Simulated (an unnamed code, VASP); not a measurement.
# CsI in VASP and in the unnamed code

The input POSCAR:

```
CsI
1.0
    4.6080836004      0.0000000000      0.0000000000
    0.0000000000      4.6080836004      0.0000000000
    0.0000000000      0.0000000000      4.6080836004
Cs I
1 1
Direct
    0.0000000000      0.0000000000      0.0000000000
    0.5000000000      0.5000000000      0.5000000000
```

INCAR.step1

```
PREC = Accurate
ENCUT = 400
EDIFF = 1E-5
ISMEAR = 0
SIGMA = 0.01
LREAL = False
LASPH = True
NELM = 120
ALGO = Normal
ISIF = 2
LWAVE = True
LCHARG = False
GGA = PE
NBANDS = 15
GGA_COMPAT = False
```

INCAR.step2

```
PREC = Accurate
ENCUT = 400
EDIFF = 1E-6
ISMEAR = 0
SIGMA = 0.01
LREAL = False
LASPH = True
NELM = 120
ALGO = Normal
ISIF = 2
LWAVE = False
LCHARG = False
GGA = PE
LHFCALC = True
AEXX = 0.25
PRECFOCK = Normal
ISTART = 1
NBANDS = 15
GGA_COMPAT = False
```

KPOINTS

```
Automatic mesh
0
Gamma
  4 4 4
```

Input for the unnamed code:

```yaml
crystal:
  lattice:
    - [4.6080836004, 0.0, 0.0]
    - [0.0, 4.6080836004, 0.0]
    - [0.0, 0.0, 4.6080836004]
  atoms:
    - { symbol: Cs, position: [0.0, 0.0, 0.0] }
    - { symbol: I, position: [0.5, 0.5, 0.5] }
kpoints:
  mp_grid: { grid: [4, 4, 4] }
  band_path:
    path:
      - [0.0, 0.0, 0.0]
      - [0.0, 0.5, 0.0]
      - [0.5, 0.5, 0.0]
      - [0.5, 0.5, 0.5]
      - [0.0, 0.5, 0.5]
    npoints: 1
hamiltonian:
  xc: pbe0
scf:
  occupations: { method: fixed }
  n_extra_bands: 4
output:
  forces: true
  stress: true
  eigenvalues: true
  write_density: true
  write_potential: true
  elf: true
  volumetric_format: npy
```

Alike in both runs: task single point; functional PBE0; k mesh 4 × 4 × 4; no spin polarisation.

|  | VASP | unnamed code |
| --- | --- | --- |
| version | VASP 6.6.1 | unnamed code |
| potentials or method | VASP PAW PBE potentials, release 64 (Cs_sv, I) | plane waves, PAW |
| plane-wave cutoff (eV) | 400 | 420 |
| occupations | gaussian, width 0.01 eV | fixed |
| valence electrons in the cell | 16 | 26 |

|  | VASP | unnamed code | unnamed code less VASP |
| --- | --- | --- | --- |
| gap on the k mesh at the Fermi level (eV) | 5.47 | 5.48 | +0.001 |
| pressure (GPa) | 0.1 | 0.2 | +0.05 |

VASP's potentials hold 16 valence electrons a cell and the unnamed code's 26, so a difference there can come from the potentials and not from the codes. The unnamed code's warnings: stress exchange threshold loose, stress scf threshold loose.

Spin-orbit coupling is off throughout.

Run times:

|  | VASP | unnamed code |
| --- | --- | --- |
| wall time | not given | 46 s |
| run on | 1 core | 2 threads |
| processor | Intel Xeon Platinum 8488C (Sapphire Rapids) | Arm Neoverse V1 |
| launch command | `mpirun -np 1 vasp_std > vasp.out` | `dft run input.yaml --threads 2 --pin off --max-ram 2211MiB --backend cpu --events-out ev --progress --plain --runs-dir out` |

Each time is that of a single run on a host shared with other jobs, which can slow it. A run may also have computed things that aren't shown. The unnamed code was a development build.
